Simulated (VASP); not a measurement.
# Be (P4_2/mnm) in VASP: single point with r2SCAN

Aim: the single point of Be with r2SCAN.

All numbers are computed with VASP 6.6.1; they aren't measurements. Logs are shortened: lines on timing, memory, paths and dates and some standing lists are left out, and cuts for length are marked.

### Step 1. The cell of the first run

Symmetry: P4_2/mnm, No. 136, tetragonal system. The conventional cell has a = 3.747 Å, b = 3.747 Å, c = 2.281 Å, α = 90.00°, β = 90.00°, γ = 90.00°. Within 2.8 Å of Be (site symmetry m2m) lie 13 Be at 2.15 to 2.70 Å.

### Step 2. Single point, r2SCAN

POSCAR reads:

```
Be
1.0
    3.7468140000      0.0000000000      0.0000000000
    0.0000000000      3.7468140000      0.0000000000
    0.0000000000      0.0000000000      2.2812800000
Be
4
Direct
    0.2974080000      0.2974080000      0.0000000000
    0.7025920000      0.7025920000      0.0000000000
    0.2025920000      0.7974080000      0.5000000000
    0.7974080000      0.2025920000      0.5000000000
```

INCAR.step1 reads:

```
SYSTEM = Be
PREC = Accurate ; ENCUT = 660
ISMEAR = 0 ; SIGMA = 0.1
LREAL = .False. ; LASPH = .True.
NELM = 120 ; NBANDS = 12
GGA = PE ; ALGO = Normal
EDIFF = 1E-5 ; LWAVE = .True.
LCHARG = .False. ; GGA_COMPAT = .False.
```

INCAR.step2 reads:

```
SYSTEM = Be
PREC = Accurate ; ENCUT = 660
EDIFF = 1E-6 ; ISMEAR = 0
SIGMA = 0.1 ; LREAL = .False.
LASPH = .True. ; NELM = 120
ALGO = Normal ; ISIF = 2
LWAVE = .False. ; LCHARG = .False.
METAGGA = R2SCAN ; LMIXTAU = .True.
NBANDS = 12 ; ISTART = 1
GGA_COMPAT = .False.
```

KPOINTS reads:

```
regular mesh
0
Gamma
  6 6 8
  0 0 0
```

Potentials or basis: VASP PAW PBE potentials, release 64 (Be).

Run with:

```
cat potpaw_PBE.64/Be/POTCAR > POTCAR
cp INCAR.step1 INCAR
mpirun -np 1 vasp_std > vasp.out
cp INCAR.step2 INCAR
mpirun -np 1 vasp_std > vasp.out
```

OUTCAR:

```text
SYSTEM = Be
   PREC = Accurate
   ENCUT = 660
   EDIFF = 1E-6
   ISMEAR = 0
   LREAL = .False.
   LASPH = .True.
   NELM = 120
   ISIF = 2
   METAGGA = R2SCAN
   ISTART = 1

 ion  position               nearest neighbor table
   1  0.297  0.297  0.000-   2 2.15   3 2.22   4 2.22   3 2.22   4 2.22   3 2.22   3 2.22   4 2.22
                             4 2.22
   2  0.703  0.703  0.000-   1 2.15   3 2.22   4 2.22   3 2.22   4 2.22   4 2.22   4 2.22   3 2.22
                             3 2.22
   3  0.203  0.797  0.500-   4 2.15   2 2.22   1 2.22   1 2.22   2 2.22   1 2.22   1 2.22   2 2.22
                             2 2.22
   4  0.797  0.203  0.500-   3 2.15   2 2.22   1 2.22   1 2.22   2 2.22   2 2.22   2 2.22   1 2.22
                             1 2.22

  LATTYP: Found a simple tetragonal cell.
 ALAT       =     3.7468140000
 C/A-ratio  =     0.6088586196

  Lattice vectors:

 A1 = (   3.7468140000,   0.0000000000,   0.0000000000)
 A2 = (   0.0000000000,   3.7468140000,   0.0000000000)
 A3 = (   0.0000000000,   0.0000000000,   2.2812800000)

Analysis of symmetry for initial positions (statically):
=====================================================================
 Subroutine PRICEL returns:
 Original cell was already a primitive cell.

 Routine SETGRP: Setting up the symmetry group for a
 simple tetragonal supercell.

 Subroutine GETGRP returns: Found 16 space group operations
 (whereof  8 operations were pure point group operations)
 out of a pool of 16 trial point group operations.

The static configuration has the point symmetry D_2h.
 The point group associated with its full space group is D_4h.

Analysis of symmetry for dynamics (positions and initial velocities):
=====================================================================
 Subroutine PRICEL returns:
 Original cell was already a primitive cell.

 Routine SETGRP: Setting up the symmetry group for a
 simple tetragonal supercell.

 Subroutine GETGRP returns: Found 16 space group operations
 (whereof  8 operations were pure point group operations)
 out of a pool of 16 trial point group operations.

The dynamic configuration has the point symmetry D_2h.
 The point group associated with its full space group is D_4h.

 Subroutine INISYM returns: Found 16 space group operations
 (whereof  8 operations are pure point group operations),
 and found     1 'primitive' translations

----------------------------------------------------------------------------------------

                                     Primitive cell

  volume of cell :      32.0260

  direct lattice vectors                    reciprocal lattice vectors
     3.746814000  0.000000000  0.000000000     0.266893419  0.000000000  0.000000000
     0.000000000  3.746814000  0.000000000     0.000000000  0.266893419  0.000000000
     0.000000000  0.000000000  2.281280000     0.000000000  0.000000000  0.438350400

  length of vectors
     3.746814000  3.746814000  2.281280000     0.266893419  0.266893419  0.438350400

  position of ions in fractional coordinates (direct lattice)
     0.297408000  0.297408000  0.000000000
     0.702592000  0.702592000  0.000000000
     0.202592000  0.797408000  0.500000000
     0.797408000  0.202592000  0.500000000

  ion indices of the primitive-cell ions
   primitive index   ion index
                 1           1
                 2           2
                 3           3
                 4           4

----------------------------------------------------------------------------------------

 KPOINTS: regular mesh

Automatic generation of k-mesh.
 Grid dimensions read from file:
 generate k-points for:    6    6    8

 Generating k-lattice:

  Cartesian coordinates                     Fractional coordinates (reciprocal lattice)
     0.044482237  0.000000000  0.000000000     0.166666667  0.000000000  0.000000000
     0.000000000  0.044482237  0.000000000     0.000000000  0.166666667  0.000000000
     0.000000000  0.000000000  0.054793800     0.000000000  0.000000000  0.125000000

  Length of vectors
     0.044482237  0.044482237  0.054793800

  Shift w.r.t. Gamma in fractional coordinates (k-lattice)
     0.000000000  0.000000000  0.000000000

 Subroutine IBZKPT returns following result:
 ===========================================

 Found     50 irreducible k-points:

 Following reciprocal coordinates:
            Coordinates               Weight
  0.000000  0.000000  0.000000      1.000000
  0.166667  0.000000  0.000000      4.000000
  0.333333  0.000000  0.000000      4.000000
  0.500000  0.000000  0.000000      2.000000
  0.166667  0.166667  0.000000      4.000000
  0.333333  0.166667  0.000000      8.000000
[... 16 lines left out ...]
  0.333333  0.000000  0.250000      8.000000
  0.500000  0.000000  0.250000      4.000000
 [... further k-points ...]
   k-points           NKPTS =     50   k-points in BZ     NKDIM =     50   number of bands    NBANDS=     12
   number of dos      NEDOS =    301   number of ions     NIONS =      4
   total plane-waves  NPLWV =  20480
   dimension x,y,z NGX =    32 NGY =   32 NGZ =   20
   dimension x,y,z NGXF=    64 NGYF=   64 NGZF=   40
   ions per type =               4
   NGX,Y,Z   is equivalent  to a cutoff of  14.20, 14.20, 14.57 a.u.
   NGXF,Y,Z  is equivalent  to a cutoff of  28.40, 28.40, 29.15 a.u.
 SYSTEM =  Be
   PREC   = accura    normal or accurate (medium, high low for compatibility)
   ISTART =      1    job   : 0-new  1-cont  2-samecut
   ICHARG =      0    charge: 1-file 2-atom 10-const
   ISPIN  =      1    spin polarized calculation?
   LNONCOLLINEAR =      F non collinear calculations
   LSORBIT =      F    spin-orbit coupling
   LASPH  =      T    aspherical Exc in radial PAW
   ENCUT  =  660.0 eV  48.51 Ry    6.96 a.u.   7.85  7.85  4.78*2*pi/ulx,y,z
   NELM   =    120;   NELMIN=  2; NELMDL=  0     # of ELM steps
   EDIFF  = 0.1E-05   stopping-criterion for ELM
   LREAL  =      F    real-space projection
   EDIFFG = 0.1E-04   stopping-criterion for IOM
   NSW    =      0    number of steps for IOM
   IBRION =     -1    ionic relax: 0-MD 1-quasi-New 2-CG
   NFREE  =      0    steps in history (QN), initial steepest desc. (CG)
   ISIF   =      2    stress and relaxation
   ISYM   =      2    0-nonsym 1-usesym 2-fastsym
   POTIM  = 0.5000    time-step for ionic-motion
   TEBEG  =    0.0;   TEEND  =   0.0 temperature during run
   PSTRESS=    0.0 pullay stress
   NELECT =       8.0000    total number of electrons
   NUPDOWN=      -1.0000    fix difference up-down
   EMIN   =  10.00;   EMAX   =-10.00  energy-range for DOS
   EFERMI =   0.00;   METHOD = LEGACY
   ISMEAR =     0;   SIGMA  =   0.10  broadening in eV -4-tet -1-fermi 0-gaus
   EFERMI_NEDOS =   21; number of points for ismear=-14 and -15
   IALGO  =     38    algorithm
   IMIX   =      4    mixing-type and parameters
     AMIX     =   0.40;   BMIX     =  1.00
     AMIX_MAG =   1.60;   BMIX_MAG =  1.00
  volume/ion in A,a.u.               =       8.01        54.03
  Fermi-wavevector in a.u.,A,eV,Ry     =   1.031028  1.948361 14.463253  1.063019
  Thomas-Fermi vector in A             =   2.165156
   LORBIT       =      0    0 simple, 1 ext, 2 COOP (PROOUT), +10 PAW based schemes
   METAGGA = R2SCAN    functional components
   LHFCALC =     F    Hartree Fock is set to
   AEXX    =    0.0000 exact exchange contribution
   IVDW    =     0    specifies the selected vdW correction
   LEPSILON=     F    determine dielectric tensor
   LRPA    =     F    only Hartree local field effects (RPA)
 non-spin polarized calculation
 Gauss-broadening in eV      SIGMA  =   0.10
  energy-cutoff  :      660.00
  volume of cell :       32.03
 maximum number of plane-waves:      1249
 NGX is ok and might be reduce to    32

 number of electron       8.0000000 magnetization

 Free energy of the ion-electron system (eV)
  ---------------------------------------------------
  ext. energy  EPLUGINS =         0.00000000
  ---------------------------------------------------
  free energy    TOTEN  =       -17.15235435 eV

  energy without entropy =      -17.15050922  energy(sigma->0) =      -17.15143178

 E-fermi :   6.9024     XC(G=0): -11.2189

 val. band max:        6.8832908806   @ k =   0.1667   0.1667   0.2500
 cond. band min:       7.0387805168   @ k =   0.3333   0.0000   0.3750
 fundamental gap:      0.1554896362
 Fermi energy:         6.9023748405

 k-point     1 :       0.0000    0.0000    0.0000
  band No.  band energies     occupation
      1      -5.1440      2.00000
      2       1.5751      2.00000
      3       2.1579      2.00000
      4       5.7673      2.00000
      5       5.7673      2.00000
      6      12.0855      0.00000
      7      12.0855      0.00000
      8      14.5605      0.00000
      9      16.8874      0.00000
     10      17.9106      0.00000
     11      24.3494      0.00000
     12      24.3494      0.00000

 k-point     2 :       0.1667    0.0000    0.0000
  band No.  band energies     occupation
      1      -4.9069      2.00000
      2       0.5258      2.00000
      3       2.1431      2.00000
      4       5.6985      2.00000
      5       7.2710      0.00000
      6      10.2589      0.00000
      7      11.8439      0.00000
      8      17.0155      0.00000
      9      17.1720      0.00000
     10      19.0757      0.00000
     11      23.2143      0.00000
     12      24.5903      0.00000

 k-point     3 :       0.3333    0.0000    0.0000
  band No.  band energies     occupation
      1      -4.1959      2.00000
      2      -1.3931      2.00000
      3       2.8902      2.00000
      4       5.2113      2.00000
      5       8.5706      0.00000
      6       8.6705      0.00000
      7      13.0081      0.00000
      8      18.0179      0.00000
      9      19.8309      0.00000
     10      21.2166      0.00000
     11      21.7987      0.00000
     12      22.2535      0.00000

 k-point     4 :       0.5000    0.0000    0.0000
  band No.  band energies     occupation
      1      -3.0158      2.00000
      2      -3.0158      2.00000
      3       4.0585      2.00000
      4       4.0585      2.00000
      5       8.4162      0.00000
      6       8.4162      0.00000
      7      16.5303      0.00000
      8      16.5303      0.00000
      9      19.3944      0.00000
     10      19.3944      0.00000
     11      24.3889      0.00000
     12      24.3889      0.00000

 k-point     5 :       0.1667    0.1667    0.0000
  band No.  band energies     occupation
      1      -4.6692      2.00000
      2       0.6649      2.00000
      3       0.9320      2.00000
      4       5.7903      2.00000
      5       7.9610      0.00000
      6       9.9918      0.00000
      7      12.6314      0.00000
      8      16.8403      0.00000
      9      17.4560      0.00000
     10      20.8672      0.00000
     11      23.2973      0.00000
     12      23.6612      0.00000
[... 228 lines left out ...]
      1      -3.7052      2.00000
      2       3.3532      2.00000
      3       4.0344      2.00000
      4       6.7402      1.97814
      5       6.7402      1.97814
      6       8.0378      0.00000
      7      13.0918      0.00000
      8      13.0918      0.00000
      9      15.3913      0.00000
     10      18.6787      0.00000
     11      19.2491      0.00000
     12      20.1441      0.00000

 k-point    22 :       0.1667    0.0000    0.2500
  band No.  band energies     occupation
      1      -3.4686      2.00000
      2       2.1028      2.00000
      3       3.9812      2.00000
      4       6.7063      1.99445
      5       7.8489      0.00000
      6       8.8914      0.00000
      7      11.3225      0.00000
      8      13.3203      0.00000
      9      15.9284      0.00000
     10      18.3389      0.00000
     11      20.1864      0.00000
     12      20.2513      0.00000

 k-point    23 :       0.3333    0.0000    0.2500
  band No.  band energies     occupation
      1      -2.7576      2.00000
      2       0.0808      2.00000
      3       4.7427      2.00000
      4       6.5309      2.00000
      5       7.7869      0.00000
      6       9.1381      0.00000
      7      11.9473      0.00000
      8      14.2675      0.00000
      9      15.0427      0.00000
     10      18.8647      0.00000
     11      20.5033      0.00000
     12      21.1179      0.00000

 k-point    24 :       0.5000    0.0000    0.2500
  band No.  band energies     occupation
      1      -1.5708      2.00000
      2      -1.5708      2.00000
      3       5.8347      2.00000
      4       5.8347      2.00000
      5       7.9576      0.00000
      6       7.9576      0.00000
      7      13.8351      0.00000
      8      13.8351      0.00000
      9      17.1327      0.00000
     10      17.1327      0.00000
     11      20.3144      0.00000
     12      20.3144      0.00000

 [... further k-points ...]

------------------------ aborting loop because EDIFF is reached ----------------------------------------

  FORCE on cell =-STRESS in cart. coord.  units (eV):
  Direction    XX          YY          ZZ          XY          YZ          ZX
  --------------------------------------------------------------------------------------
  -------------------------------------------------------------------------------------
  Total        0.3224520      0.3224520     -0.4469079      0.0000000      0.0000000      0.0000000
  in kB       16.1314254     16.1314254    -22.3576280      0.0000000      0.0000000      0.0000000
  external PRESSURE =       3.3017409 kB  Pullay stress =       0.0000000 kB

 VOLUME and BASIS-vectors are now :
 -----------------------------------------------------------------------------
  energy-cutoff  :      660.00
  volume of cell :       32.03
      direct lattice vectors                 reciprocal lattice vectors
     3.746814000  0.000000000  0.000000000     0.266893419  0.000000000  0.000000000
     0.000000000  3.746814000  0.000000000     0.000000000  0.266893419  0.000000000
     0.000000000  0.000000000  2.281280000     0.000000000  0.000000000  0.438350400

 POSITION                                       TOTAL-FORCE (eV/Angst)
 -----------------------------------------------------------------------------------
      1.11433      1.11433      0.00000        -0.010993     -0.010993      0.000000
      2.63248      2.63248      0.00000         0.010993      0.010993     -0.000000
      0.75907      2.98774      1.14064         0.010993     -0.010993      0.000000
      2.98774      0.75907      1.14064        -0.010993      0.010993     -0.000000
 -----------------------------------------------------------------------------------
    total drift:                                0.000000     -0.000000      0.000000

  FREE ENERGIE OF THE ION-ELECTRON SYSTEM (eV)
  ---------------------------------------------------
  free  energy   TOTEN  =       -17.1523543455 eV

  energy  without entropy=      -17.1505092224  energy(sigma->0) =      -17.15143178
```

It took 48 s on 1 thread of Intel Xeon 8481C, shared host; peak memory 0.16 GiB.

Results:

```yaml
Free_energy: -17.1524 eV
Pressure: 0.3 GPa
Largest_force: 0.016 eV/Å
Band_gap_on_the_k_mesh: zero (bands 4 and 5 overlap by 2.23 eV)
```

Forces in eV/Å, atoms in the order of the input:
```
Be  -0.011 -0.011  0.000
Be   0.011  0.011  0.000
Be   0.011 -0.011  0.000
Be  -0.011  0.011  0.000
```

Stress tensor (GPa, compression positive):
```
 1.61  0.00  0.00
 0.00  1.61  0.00
 0.00  0.00 -2.24
```

Levels at points of the mesh, in eV from the Fermi level:
| k point | band 1 | band 2 | band 3 | band 4 | band 5 | band 6 | band 7 | band 8 | band 9 |
| --- | --- | --- | --- | --- | --- | --- | --- | --- | --- |
| (0.00, 0.00, 0.00) | -12.05 | -5.33 | -4.74 | -1.14 | -1.14 | 5.18 | 5.18 | 7.66 | 9.99 |
| (0.50, 0.00, 0.00) | -9.92 | -9.92 | -2.84 | -2.84 | 1.51 | 1.51 | 9.63 | 9.63 | 12.49 |
| (0.50, 0.50, 0.00) | -7.77 | -7.77 | -7.74 | -7.74 | 9.01 | 9.01 | 9.91 | 9.91 | 12.86 |
| (0.00, 0.00, 0.50) | -6.27 | -6.27 | 1.10 | 1.10 | 1.91 | 1.91 | 2.72 | 2.72 | 7.99 |
| (0.50, 0.00, 0.50) | -4.81 | -4.81 | -3.66 | -3.66 | 3.98 | 3.98 | 5.28 | 5.28 | 7.53 |
| (0.50, 0.50, 0.50) | -4.02 | -4.02 | -3.65 | -3.65 | 1.74 | 1.74 | 1.78 | 1.78 | 13.46 |

Caveat: the PAW data sets were made with another functional, which shifts forces and pressure a little.

The gap in the log of VASP goes by the Fermi energy; the results here count the filled bands.